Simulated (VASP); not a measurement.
# ScAl2 (Fd-3m) in VASP: notebook, part 3 of 3

VASP 6.6.1.

### 6 Single point, PBEsol

Contents of INCAR:

```
SYSTEM = ScAl2
PREC     = Accurate       ! precision mode
ENCUT    = 520            ! plane-wave cutoff, eV
EDIFF    = 1E-6           ! SCF threshold, eV
ISMEAR   = 1              ! smearing method
SIGMA    = 0.3            ! smearing width, eV
LREAL    = .False.        ! projectors in reciprocal space
LASPH    = .True.         ! aspherical terms in the spheres
NELM     = 80             ! most SCF steps
ALGO     = Normal         ! electronic algorithm
ISIF     = 2              ! what is computed and relaxed
LWAVE    = .False.        ! write WAVECAR
LCHARG   = .False.        ! write CHGCAR
GGA      = PS             ! functional
NBANDS   = 26             ! bands
```

Contents of KPOINTS:

```
Automatic mesh
0
Gamma
  8 8 8
  0 0 0
```

Contents of POSCAR:

```
ScAl2
1.0
    0.0000000000      3.7776526849      3.7776526849
    3.7776526849      0.0000000000      3.7776526849
    3.7776526849      3.7776526849      0.0000000000
Sc Al
2 4
Direct
    0.5000000000      0.5000000000      0.5000000000
    0.7500000000      0.7500000000      0.7500000000
    0.1250000000      0.1250000000      0.1250000000
    0.6250000000      0.1250000000      0.1250000000
    0.1250000000      0.6250000000      0.1250000000
    0.1250000000      0.1250000000      0.6250000000
```

Potentials or basis: VASP PAW PBE potentials, release 64 (Sc_sv, Al).

Run with:

```bash
$ cat potpaw_PBE.64/Sc_sv/POTCAR potpaw_PBE.64/Al/POTCAR > POTCAR
$ mpirun -np 1 vasp_std > vasp.out
```

OUTCAR:

```text
SYSTEM = ScAl2
   PREC = Accurate
   ENCUT = 520
   EDIFF = 1E-6
   ISMEAR = 1
   LREAL = .False.
   LASPH = .True.
   NELM = 80
   ISIF = 2
   GGA = PS

 ion  position               nearest neighbor table
   1  0.500  0.500  0.500-   5 3.13   4 3.13   3 3.13   3 3.13   3 3.13   6 3.13   6 3.13   4 3.13
                             5 3.13   4 3.13   5 3.13   6 3.13   2 3.27   2 3.27   2 3.27   2 3.27
   2  0.750  0.750  0.750-   3 3.13   4 3.13   5 3.13   4 3.13   4 3.13   5 3.13   3 3.13   5 3.13
                             6 3.13   3 3.13   6 3.13   6 3.13   1 3.27   1 3.27   1 3.27   1 3.27
   3  0.125  0.125  0.125-   4 2.67   5 2.67   6 2.67   6 2.67   5 2.67   4 2.67   1 3.13   2 3.13
                             1 3.13   2 3.13   1 3.13   2 3.13
   4  0.625  0.125  0.125-   3 2.67   6 2.67   5 2.67   3 2.67   5 2.67   6 2.67   2 3.13   1 3.13
                             2 3.13   1 3.13   1 3.13   2 3.13
   5  0.125  0.625  0.125-   3 2.67   6 2.67   3 2.67   4 2.67   6 2.67   4 2.67   1 3.13   2 3.13
                             2 3.13   1 3.13   1 3.13   2 3.13
   6  0.125  0.125  0.625-   3 2.67   3 2.67   4 2.67   5 2.67   5 2.67   4 2.67   1 3.13   2 3.13
                             1 3.13   2 3.13   1 3.13   2 3.13

  LATTYP: Found a face centered cubic cell.
 ALAT       =     7.5553053698

  Lattice vectors:

 A1 = (   0.0000000000,   3.7776526849,   3.7776526849)
 A2 = (   3.7776526849,   0.0000000000,   3.7776526849)
 A3 = (   3.7776526849,   3.7776526849,   0.0000000000)

Analysis of symmetry for initial positions (statically):
=====================================================================
 Subroutine PRICEL returns:
 Original cell was already a primitive cell.

 Routine SETGRP: Setting up the symmetry group for a
 face centered cubic supercell.

 Subroutine GETGRP returns: Found 48 space group operations
 (whereof 24 operations were pure point group operations)
 out of a pool of 48 trial point group operations.

The static configuration has the point symmetry T_d .
 The point group associated with its full space group is O_h .

Analysis of symmetry for dynamics (positions and initial velocities):
=====================================================================
[... 145 lines left out ...]
   LHFCALC =     F    Hartree Fock is set to
   AEXX    =    0.0000 exact exchange contribution
   IVDW    =     0    specifies the selected vdW correction
   LEPSILON=     F    determine dielectric tensor
   LRPA    =     F    only Hartree local field effects (RPA)
 non-spin polarized calculation
 Methfessel and Paxton  Order N= 1 SIGMA  =   0.30
  energy-cutoff  :      520.00
  volume of cell :      107.82
 maximum number of plane-waves:      2936
   NGX = 19   NGY = 19   NGZ = 19

 number of electron      33.9999997 magnetization

 Free energy of the ion-electron system (eV)
  ---------------------------------------------------
  ext. energy  EPLUGINS =         0.00000000
  ---------------------------------------------------
  free energy    TOTEN  =       -32.50897734 eV

  energy without entropy =      -32.49039813  energy(sigma->0) =      -32.50278427

 E-fermi :   6.4423     XC(G=0): -10.4057

 val. band max:        6.3839410264   @ k =   0.5000   0.3750   0.1250
 cond. band min:       6.4455170236   @ k =   0.3750   0.1250   0.0000
 fundamental gap:      0.0615759972
 Fermi energy:         6.4422665361

 k-point     1 :       0.0000    0.0000    0.0000
  band No.  band energies     occupation
      1     -42.6841      2.00000
      2     -42.6439      2.00000
      3     -21.4588      2.00000
      4     -21.4588      2.00000
      5     -21.4588      2.00000
      6     -21.3496      2.00000
[... 685 lines left out ...]
     25       9.5540     -0.00000
     26       9.9379     -0.00000

 [... further k-points ...]

------------------------ aborting loop because EDIFF is reached ----------------------------------------

  FORCE on cell =-STRESS in cart. coord.  units (eV):
  Direction    XX          YY          ZZ          XY          YZ          ZX
  --------------------------------------------------------------------------------------
  -------------------------------------------------------------------------------------
  Total       -0.6122559     -0.6122559     -0.6122559      0.0000000     -0.0000000      0.0000000
  in kB       -9.0980332     -9.0980332     -9.0980332      0.0000000     -0.0000000      0.0000000
  external PRESSURE =      -9.0980332 kB  Pullay stress =       0.0000000 kB

 VOLUME and BASIS-vectors are now :
 -----------------------------------------------------------------------------
  energy-cutoff  :      520.00
  volume of cell :      107.82
      direct lattice vectors                 reciprocal lattice vectors
     0.000000000  3.777652685  3.777652685    -0.132357324  0.132357324  0.132357324
     3.777652685  0.000000000  3.777652685     0.132357324 -0.132357324  0.132357324
     3.777652685  3.777652685  0.000000000     0.132357324  0.132357324 -0.132357324

 POSITION                                       TOTAL-FORCE (eV/Angst)
 -----------------------------------------------------------------------------------
      3.77765      3.77765      3.77765        -0.000000      0.000000      0.000000
      5.66648      5.66648      5.66648         0.000000     -0.000000     -0.000000
      0.94441      0.94441      0.94441        -0.000000      0.000000      0.000000
      0.94441      2.83324      2.83324         0.000000      0.000000      0.000000
      2.83324      0.94441      2.83324         0.000000      0.000000      0.000000
      2.83324      2.83324      0.94441        -0.000000      0.000000      0.000000
 -----------------------------------------------------------------------------------
    total drift:                               -0.000000     -0.000000      0.000000

  FREE ENERGIE OF THE ION-ELECTRON SYSTEM (eV)
  ---------------------------------------------------
  free  energy   TOTEN  =       -32.5089773429 eV

  energy  without entropy=      -32.4903981308  energy(sigma->0) =      -32.50278427
```

OSZICAR:

```text
N       E                     dE             d eps       ncg     rms          rms(c)
DAV:   1     0.391626626515E+03    0.39163E+03   -0.14587E+04  1524   0.123E+03
DAV:   2    -0.167579729150E+01   -0.39330E+03   -0.38365E+03  2012   0.465E+02
DAV:   3    -0.348409139950E+02   -0.33165E+02   -0.31686E+02  2458   0.141E+02
DAV:   4    -0.359917078827E+02   -0.11508E+01   -0.11343E+01  2488   0.231E+01
DAV:   5    -0.360130992214E+02   -0.21391E-01   -0.21358E-01  2416   0.339E+00    0.104E+01
DAV:   6    -0.326289684972E+02    0.33841E+01   -0.15612E+01  2466   0.288E+01    0.325E+00
DAV:   7    -0.325669129953E+02    0.62056E-01   -0.71177E-01  2470   0.639E+00    0.200E+00
DAV:   8    -0.325108200638E+02    0.56093E-01   -0.10228E-01  2326   0.255E+00    0.426E-01
DAV:   9    -0.325093162853E+02    0.15038E-02   -0.12373E-02  2364   0.112E+00    0.189E-01
DAV:  10    -0.325089829166E+02    0.33337E-03   -0.96020E-04  2526   0.253E-01    0.565E-02
DAV:  11    -0.325089862526E+02   -0.33360E-05   -0.67283E-05  2446   0.544E-02    0.288E-02
DAV:  12    -0.325089774379E+02    0.88147E-05   -0.42661E-05  2310   0.670E-02    0.388E-03
DAV:  13    -0.325089773429E+02    0.95039E-07   -0.10856E-06  1504   0.103E-02
   1 F= -.32508977E+02 E0= -.32502784E+02  d E =-.185792E-01
```

It took 33 s on 1 thread of Intel Xeon 6975P-C (Granite Rapids), shared host; peak memory 0.27 GiB.

What came out:

```
Free energy            : -32.5090 eV
Pressure               : -0.9 GPa
Band gap on the k mesh : zero (bands 17 and 18 overlap by 2.36 eV)
```

Levels at points of the mesh, in eV from the Fermi level:
| k point | band 14 | band 15 | band 16 | band 17 | band 18 | band 19 | band 20 | band 21 |
| --- | --- | --- | --- | --- | --- | --- | --- | --- |
| (0.00, 0.00, 0.00) | -2.42 | -2.42 | -2.42 | -1.70 | -1.70 | 0.33 | 2.12 | 2.12 |
| (0.50, 0.00, 0.00) | -1.86 | -1.86 | -0.36 | -0.14 | -0.14 | 1.66 | 1.66 | 1.94 |
| (0.50, 0.50, 0.00) | -3.55 | 0.26 | 0.26 | 0.66 | 0.66 | 0.82 | 0.82 | 1.05 |

Caveat: the PAW data sets were made with another functional, which shifts forces and pressure a little.

### 7 Summary

| smearing | gap on the mesh (eV) | pressure (GPa) |
| --- | --- | --- |
| methfessel-paxton 0.05 eV | none | -0.9 |
| methfessel-paxton 0.3 eV | none | -0.9 |
| methfessel-paxton 0.01 eV | none | -0.9 |
| methfessel-paxton 0.02 eV | none | -0.9 |

Alike in all rows: task single point; level PBEsol; potentials or basis VASP PAW PBE potentials, release 64 (Sc_sv, Al); no spin polarisation; cell as given; k mesh 8 × 8 × 8; cutoff (eV) 520.

Caveats: the PAW data sets were made with another functional, which shifts forces and pressure a little.

Total energies depend on the potentials used, so only differences within one code and one set of settings carry meaning.

The gap in the log of VASP goes by the Fermi energy; the results here count the filled bands.